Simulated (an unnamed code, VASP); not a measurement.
**One calculation of H3C2, two programs**

```
CELL_PARAMETERS angstrom
1.25938 0.72711 5.88938
-1.25938 0.72711 5.88938
0.00000 -1.45421 5.88938
ATOMIC_POSITIONS crystal
H 0.00000 0.00000 0.00000
H 0.25657 0.25657 0.25657
H 0.74343 0.74343 0.74343
C 0.37572 0.37572 0.37572
C 0.62428 0.62428 0.62428
```

Alike in both runs: functional PBE; k mesh 18 × 18 × 18; occupations gaussian, width 0.1 eV; no spin polarisation.

The unnamed code relaxed the structure, and its values are those at the end. VASP's run is a single point on that final structure, the one shown.

|  | VASP | unnamed code |
| --- | --- | --- |
| version | VASP 6.6.1 | unnamed code |
| potentials or method | VASP PAW PBE potentials, release 64 (H, C) | scalar-relativistic, plane waves, PAW |
| plane-wave cutoff (eV) | 520 | 420 |
| valence electrons in the cell | 11 | 11 |

|  | VASP | unnamed code | unnamed code less VASP |
| --- | --- | --- | --- |
| gap on the k mesh at the Fermi level (eV) | none | none | - |
| pressure (GPa) | -0.1 | 0.0 | +0.11 |
| rms of the force components (eV/Å) | 0.004 | 0.000 | -0.0037 |

A gap of «none» marks a metal or a gap that the smearing closes. The functional is the same, so the differences come from potentials, cutoffs and numerics.

Run times:

- unnamed code: 13 s of wall time on 1 thread of an Intel Xeon 6975P-C (Granite Rapids), started by `dft run input.yaml --threads 1 --pin off --max-ram 2560MiB --backend cpu --events-out ev --progress --plain --runs-dir out`.

Each time is that of a single run on a host shared with other jobs, which can slow it. The unnamed code's time covers its whole relaxation, of 2 steps. The unnamed code was a development build. These times show the scale of the cost.
